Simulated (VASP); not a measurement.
# SrTiO3 (Pm-3m) in VASP: further runs

Runs on SrTiO3. Level: HSE06. Tasks: single point.

All numbers are computed with VASP 6.6.1; they aren't measurements. Logs are shortened: lines on timing, memory, paths and dates and some standing lists are left out, and cuts for length are marked.

### 1 The cell of the first run

Symmetry: Pm-3m, No. 221, cubic system. The conventional cell has a = 3.868 Å, b = 3.868 Å, c = 3.868 Å, α = 90.00°, β = 90.00°, γ = 90.00°. Within 3.6 Å of Sr (site symmetry m-3m) lie 12 O at 2.73 Å and 8 Ti at 3.35 Å. Within 2.6 Å of Ti (site symmetry m-3m) lie 6 O at 1.93 Å. Within 2.6 Å of O (site symmetry 4/mmm) lie 2 Ti at 1.93 Å.

### 2 Single point, HSE06 (strain -1.0%)

Contents of POSCAR:

```
SrTiO3
1.0
    3.8677829865      0.0000000000      0.0000000000
    0.0000000000      3.8677829865      0.0000000000
    0.0000000000      0.0000000000      3.8677829865
Sr Ti O
1 1 3
Direct
    0.0000000000      0.0000000000      0.0000000000
    0.5000000000      0.5000000000      0.5000000000
    0.5000000000      0.5000000000      0.0000000000
    0.5000000000      0.0000000000      0.5000000000
    0.0000000000      0.5000000000      0.5000000000
```

Contents of INCAR.step1:

```
SYSTEM = SrTiO3
PREC = Accurate
ENCUT = 520
EDIFF = 1E-5
ISMEAR = 0
SIGMA = 0.01
LREAL = .FALSE.
LASPH = .TRUE.
NELM = 80
ALGO = Normal
ISIF = 2
LWAVE = .TRUE.
GGA = PE
NBANDS = 28
```

Contents of INCAR.step2:

```
SYSTEM = SrTiO3
PREC = Accurate
ENCUT = 520
EDIFF = 1E-7
ISMEAR = 0
SIGMA = 0.01
LREAL = .FALSE.
LASPH = .TRUE.
NELM = 80
ALGO = Normal
ISIF = 2
LWAVE = .FALSE.
LCHARG = .TRUE.
GGA = PE
LHFCALC = .TRUE.
HFSCREEN = 0.2079
PRECFOCK = Fast
LELF = .TRUE.
LVHAR = .TRUE.
ISTART = 1
NBANDS = 28
```

Contents of KPOINTS:

```
regular mesh
0
G
  4 4 4
  0 0 0
```

Potentials or basis: VASP PAW PBE potentials, release 64 (Sr_sv, Ti_sv, O).

The run is started by

```console
> cat potpaw_PBE.64/Sr_sv/POTCAR potpaw_PBE.64/Ti_sv/POTCAR potpaw_PBE.64/O/POTCAR > POTCAR
> cp INCAR.step1 INCAR
> mpirun -np 1 vasp_std > vasp.out
> cp INCAR.step2 INCAR
> mpirun -np 1 vasp_std > vasp.out
```

OUTCAR:

```text
SYSTEM = SrTiO3
   PREC = Accurate
   ENCUT = 520
   EDIFF = 1E-7
   ISMEAR = 0
   LREAL = .FALSE.
   LASPH = .TRUE.
   NELM = 80
   ISIF = 2
   GGA = PE
   LHFCALC = .TRUE.
   HFSCREEN = 0.2079
   PRECFOCK = Fast
   ISTART = 1

 ion  position               nearest neighbor table
   1  0.000  0.000  0.000-   3 2.73   4 2.73   5 2.73   4 2.73   5 2.73   3 2.73   5 2.73   5 2.73
                             3 2.73   4 2.73   4 2.73   3 2.73   2 3.35   2 3.35   2 3.35   2 3.35
   2  0.500  0.500  0.500-   3 1.93   4 1.93   5 1.93   3 1.93   4 1.93   5 1.93   1 3.35   1 3.35
                             1 3.35   1 3.35   1 3.35   1 3.35   1 3.35   1 3.35
   3  0.500  0.500  0.000-   2 1.93   2 1.93   1 2.73   1 2.73   1 2.73   1 2.73
   4  0.500  0.000  0.500-   2 1.93   2 1.93   1 2.73   1 2.73   1 2.73   1 2.73
   5  0.000  0.500  0.500-   2 1.93   2 1.93   1 2.73   1 2.73   1 2.73   1 2.73

  LATTYP: Found a simple cubic cell.
 ALAT       =     3.8677829865

  Lattice vectors:

 A1 = (   3.8677829865,   0.0000000000,   0.0000000000)
 A2 = (   0.0000000000,   3.8677829865,   0.0000000000)
 A3 = (   0.0000000000,   0.0000000000,   3.8677829865)

Analysis of symmetry for initial positions (statically):
=====================================================================
 Subroutine PRICEL returns:
 Original cell was already a primitive cell.

 Routine SETGRP: Setting up the symmetry group for a
 simple cubic supercell.

 Subroutine GETGRP returns: Found 48 space group operations
 (whereof 48 operations were pure point group operations)
 out of a pool of 48 trial point group operations.

The static configuration has the point symmetry O_h .

Analysis of symmetry for dynamics (positions and initial velocities):
=====================================================================
 Subroutine PRICEL returns:
 Original cell was already a primitive cell.

 Routine SETGRP: Setting up the symmetry group for a
 simple cubic supercell.

 Subroutine GETGRP returns: Found 48 space group operations
 (whereof 48 operations were pure point group operations)
 out of a pool of 48 trial point group operations.

The dynamic configuration has the point symmetry O_h .

 Subroutine INISYM returns: Found 48 space group operations
 (whereof 48 operations are pure point group operations),
 and found     1 'primitive' translations

----------------------------------------------------------------------------------------

                                     Primitive cell

  volume of cell :      57.8610

  direct lattice vectors                    reciprocal lattice vectors
     3.867782986  0.000000000  0.000000000     0.258546047  0.000000000  0.000000000
     0.000000000  3.867782986  0.000000000     0.000000000  0.258546047  0.000000000
     0.000000000  0.000000000  3.867782986     0.000000000  0.000000000  0.258546047

  length of vectors
     3.867782986  3.867782986  3.867782986     0.258546047  0.258546047  0.258546047

  position of ions in fractional coordinates (direct lattice)
     0.000000000  0.000000000  0.000000000
     0.500000000  0.500000000  0.500000000
     0.500000000  0.500000000  0.000000000
     0.500000000  0.000000000  0.500000000
     0.000000000  0.500000000  0.500000000

  ion indices of the primitive-cell ions
   primitive index   ion index
                 1           1
                 2           2
                 3           3
                 4           4
                 5           5

----------------------------------------------------------------------------------------

 KPOINTS: regular mesh

Automatic generation of k-mesh.
 Grid dimensions read from file:
 generate k-points for:    4    4    4

 Generating k-lattice:

  Cartesian coordinates                     Fractional coordinates (reciprocal lattice)
     0.064636512  0.000000000  0.000000000     0.250000000  0.000000000  0.000000000
     0.000000000  0.064636512  0.000000000     0.000000000  0.250000000  0.000000000
     0.000000000  0.000000000  0.064636512     0.000000000  0.000000000  0.250000000

  Length of vectors
     0.064636512  0.064636512  0.064636512

  Shift w.r.t. Gamma in fractional coordinates (k-lattice)
     0.000000000  0.000000000  0.000000000

 Subroutine IBZKPT returns following result:
 ===========================================

 Found     10 irreducible k-points:

 Following reciprocal coordinates:
            Coordinates               Weight
  0.000000  0.000000  0.000000      1.000000
  0.250000  0.000000  0.000000      6.000000
  0.500000  0.000000  0.000000      3.000000
  0.250000  0.250000  0.000000     12.000000
  0.500000  0.250000  0.000000     12.000000
  0.500000  0.500000  0.000000      3.000000
  0.250000  0.250000  0.250000      8.000000
  0.500000  0.250000  0.250000     12.000000
  0.500000  0.500000  0.250000      6.000000
  0.500000  0.500000  0.500000      1.000000
   k-points           NKPTS =     10   k-points in BZ     NKDIM =     64   number of bands    NBANDS=     28
   number of dos      NEDOS =    301   number of ions     NIONS =      5
   total plane-waves  NPLWV =  27000
   dimension x,y,z NGX =    30 NGY =   30 NGZ =   30
   dimension x,y,z NGXF=    60 NGYF=   60 NGZF=   60
   ions per type =               1   1   3
   NGX,Y,Z   is equivalent  to a cutoff of  12.89, 12.89, 12.89 a.u.
   NGXF,Y,Z  is equivalent  to a cutoff of  25.79, 25.79, 25.79 a.u.
 SYSTEM =  SrTiO3
   PREC   = accura    normal or accurate (medium, high low for compatibility)
   ISTART =      1    job   : 0-new  1-cont  2-samecut
   ICHARG =      0    charge: 1-file 2-atom 10-const
   ISPIN  =      1    spin polarized calculation?
   LNONCOLLINEAR =      F non collinear calculations
   LSORBIT =      F    spin-orbit coupling
   LASPH  =      T    aspherical Exc in radial PAW
   ENCUT  =  520.0 eV  38.22 Ry    6.18 a.u.   7.19  7.19  7.19*2*pi/ulx,y,z
   NELM   =     80;   NELMIN=  2; NELMDL=  0     # of ELM steps
   EDIFF  = 0.1E-06   stopping-criterion for ELM
   LREAL  =      F    real-space projection
   EDIFFG = 0.1E-05   stopping-criterion for IOM
   NSW    =      0    number of steps for IOM
   IBRION =     -1    ionic relax: 0-MD 1-quasi-New 2-CG
   NFREE  =      0    steps in history (QN), initial steepest desc. (CG)
   ISIF   =      2    stress and relaxation
   ISYM   =      3    0-nonsym 1-usesym 2-fastsym
   POTIM  = 0.5000    time-step for ionic-motion
   TEBEG  =    0.0;   TEEND  =   0.0 temperature during run
   PSTRESS=    0.0 pullay stress
   NELECT =      40.0000    total number of electrons
   NUPDOWN=      -1.0000    fix difference up-down
   EMIN   =  10.00;   EMAX   =-10.00  energy-range for DOS
   EFERMI =   0.00;   METHOD = LEGACY
   ISMEAR =     0;   SIGMA  =   0.01  broadening in eV -4-tet -1-fermi 0-gaus
   EFERMI_NEDOS =   21; number of points for ismear=-14 and -15
   IALGO  =     38    algorithm
   IMIX   =      1    mixing-type and parameters
     AMIX     =   0.40;   BMIX     =  1.00
     AMIX_MAG =   1.60;   BMIX_MAG =  1.00
  volume/ion in A,a.u.               =      11.57        78.09
  Fermi-wavevector in a.u.,A,eV,Ry     =   1.447547  2.735468 28.509551  2.095393
  Thomas-Fermi vector in A             =   2.565490
   LORBIT       =      0    0 simple, 1 ext, 2 COOP (PROOUT), +10 PAW based schemes
   GGA     = PE    functional components
   LHFCALC =     T    Hartree Fock is set to
   PRECFOCK=fast      Normal, Fast or Accurate (Low or Medium for compatibility)
   ENCUT4O =  -1.0   cutoff for four orbital integrals eV
   NKREDX  =     1    reduce k-point grid by
   NKREDY  =     1    reduce k-point grid by
   NKREDZ  =     1    reduce k-point grid by
   AEXX    =    0.2500 exact exchange contribution
   HFSCREEN=    0.2079 screening length (either q_TF or 0.3 A-1)
   HFSCREENC=   0.2079 screening length for correlation (either q_TF or 0.3 A-1)
   ENCUTFOCK=  -1.0 apply spherical cutoff to Coloumb kernel
   IVDW    =     0    specifies the selected vdW correction
   LEPSILON=     F    determine dielectric tensor
   LRPA    =     F    only Hartree local field effects (RPA)
 non-spin polarized calculation
 Gauss-broadening in eV      SIGMA  =   0.01
  energy-cutoff  :      520.00
  volume of cell :       57.86
 maximum number of plane-waves:      1596
 NGX is ok and might be reduce to    30

 number of electron      40.0000025 magnetization

 Free energy of the ion-electron system (eV)
  ---------------------------------------------------
  ext. energy  EPLUGINS =         0.00000000
  ---------------------------------------------------
  free energy    TOTEN  =       -48.59152424 eV

  energy without entropy =      -48.59152424  energy(sigma->0) =      -48.59152424

 E-fermi :   3.4358     XC(G=0):  -9.3732

 val. band max:        3.3788699675   @ k =   0.5000   0.5000   0.5000
 cond. band min:       6.7370498982   @ k =   0.0000   0.0000   0.0000
 fundamental gap:      3.3581799307
 Fermi energy:         3.4357870250

 k-point     1 :       0.0000    0.0000    0.0000
  band No.  band energies     occupation
      1     -57.3147      2.00000
      2     -31.9198      2.00000
      3     -31.9198      2.00000
      4     -31.9198      2.00000
      5     -31.2148      2.00000
      6     -15.8540      2.00000
[... 20 lines left out ...]
     27      10.4436      0.00000
     28      11.4932      0.00000

 k-point     2 :       0.2500    0.0000    0.0000
  band No.  band energies     occupation
      1     -57.3139      2.00000
      2     -31.9740      2.00000
      3     -31.9171      2.00000
      4     -31.9171      2.00000
      5     -31.1874      2.00000
      6     -15.8745      2.00000
[... 20 lines left out ...]
     27      11.4702      0.00000
     28      12.9481      0.00000

 k-point     3 :       0.5000    0.0000    0.0000
  band No.  band energies     occupation
      1     -57.3130      2.00000
      2     -32.0257      2.00000
      3     -31.9144      2.00000
      4     -31.9144      2.00000
      5     -31.1621      2.00000
      6     -15.9949      2.00000
[... 20 lines left out ...]
     27      12.7229      0.00000
     28      13.2825      0.00000

 k-point     4 :       0.2500    0.2500    0.0000
  band No.  band energies     occupation
      1     -57.3130      2.00000
      2     -31.9713      2.00000
      3     -31.9600      2.00000
      4     -31.9144      2.00000
      5     -31.1740      2.00000
      6     -15.6955      2.00000
[... 20 lines left out ...]
     27      12.4839      0.00000
     28      13.3508      0.00000

 k-point     5 :       0.5000    0.2500    0.0000
  band No.  band energies     occupation
      1     -57.3121      2.00000
      2     -32.0129      2.00000
      3     -31.9574      2.00000
      4     -31.9117      2.00000
      5     -31.1612      2.00000
      6     -15.6402      2.00000
[... 20 lines left out ...]
     27      13.7846      0.00000
     28      13.8529      0.00000

 k-point     6 :       0.5000    0.5000    0.0000
  band No.  band energies     occupation
      1     -57.3113      2.00000
      2     -32.0000      2.00000
      3     -32.0000      2.00000
      4     -31.9090      2.00000
      5     -31.1604      2.00000
      6     -15.1488      2.00000
[... 20 lines left out ...]
     27      14.0019      0.00000
     28      15.0791      0.00000

 k-point     7 :       0.2500    0.2500    0.2500
  band No.  band energies     occupation
      1     -57.3121      2.00000
      2     -31.9660      2.00000
      3     -31.9571      2.00000
      4     -31.9571      2.00000
      5     -31.1644      2.00000
      6     -15.4369      2.00000
[... 20 lines left out ...]
     27      12.8042      0.00000
     28      13.0339      0.00000

 k-point     8 :       0.5000    0.2500    0.2500
  band No.  band energies     occupation
      1     -57.3113      2.00000
      2     -32.0049      2.00000
      3     -31.9548      2.00000
      4     -31.9541      2.00000
      5     -31.1551      2.00000
      6     -15.2761      2.00000
[... 20 lines left out ...]
     27      13.6698      0.00000
     28      13.7059      0.00000

 k-point     9 :       0.5000    0.5000    0.2500
  band No.  band energies     occupation
      1     -57.3104      2.00000
      2     -31.9969      2.00000
      3     -31.9969      2.00000
      4     -31.9516      2.00000
      5     -31.1489      2.00000
      6     -14.7556      2.00000
[... 20 lines left out ...]
     27      13.3824      0.00000
     28      14.2282      0.00000

 k-point    10 :       0.5000    0.5000    0.5000
  band No.  band energies     occupation
      1     -57.3095      2.00000
      2     -31.9937      2.00000
      3     -31.9937      2.00000
      4     -31.9937      2.00000
      5     -31.1373      2.00000
      6     -14.3225      2.00000
[... 20 lines left out ...]
     27      14.0032      0.00000
     28      14.0032      0.00000

------------------------ aborting loop because EDIFF is reached ----------------------------------------

  FORCE on cell =-STRESS in cart. coord.  units (eV):
  Direction    XX          YY          ZZ          XY          YZ          ZX
  --------------------------------------------------------------------------------------
  -------------------------------------------------------------------------------------
  Total        1.7859017      1.7859017      1.7859017      0.0000000     -0.0000000     -0.0000000
  in kB       49.4517683     49.4517683     49.4517683      0.0000000     -0.0000000     -0.0000000
  external PRESSURE =      49.4517683 kB  Pullay stress =       0.0000000 kB

 VOLUME and BASIS-vectors are now :
 -----------------------------------------------------------------------------
  energy-cutoff  :      520.00
  volume of cell :       57.86
      direct lattice vectors                 reciprocal lattice vectors
     3.867782986  0.000000000  0.000000000     0.258546047  0.000000000  0.000000000
     0.000000000  3.867782986  0.000000000     0.000000000  0.258546047  0.000000000
     0.000000000  0.000000000  3.867782986     0.000000000  0.000000000  0.258546047

 POSITION                                       TOTAL-FORCE (eV/Angst)
 -----------------------------------------------------------------------------------
      0.00000      0.00000      0.00000         0.000000      0.000000      0.000000
      1.93389      1.93389      1.93389         0.000000      0.000000      0.000000
      1.93389      1.93389      0.00000         0.000000      0.000000      0.000000
      1.93389      0.00000      1.93389         0.000000      0.000000      0.000000
      0.00000      1.93389      1.93389         0.000000      0.000000      0.000000
 -----------------------------------------------------------------------------------
    total drift:                                0.000001      0.000001     -0.000000

  FREE ENERGIE OF THE ION-ELECTRON SYSTEM (eV)
  ---------------------------------------------------
  free  energy   TOTEN  =       -48.5915242378 eV

  energy  without entropy=      -48.5915242378  energy(sigma->0) =      -48.59152424
```

Run time: 14 min. Hardware: 1 thread of Intel Xeon Platinum 8488C (Sapphire Rapids), shared host; peak memory 0.28 GiB.

Results:

- Free energy: -48.5915 eV
- Pressure: 4.9 GPa
- Band gap on the k mesh: 3.36 eV (least direct gap 3.73 eV)

Caveat: the cell differs from its parent crystal (strain -1.0%); the cell stands under pressure; the PAW data sets were made with another functional, which shifts forces and pressure a little. A k mesh can miss the band edges.

(Part 1 of 2 ends here.)
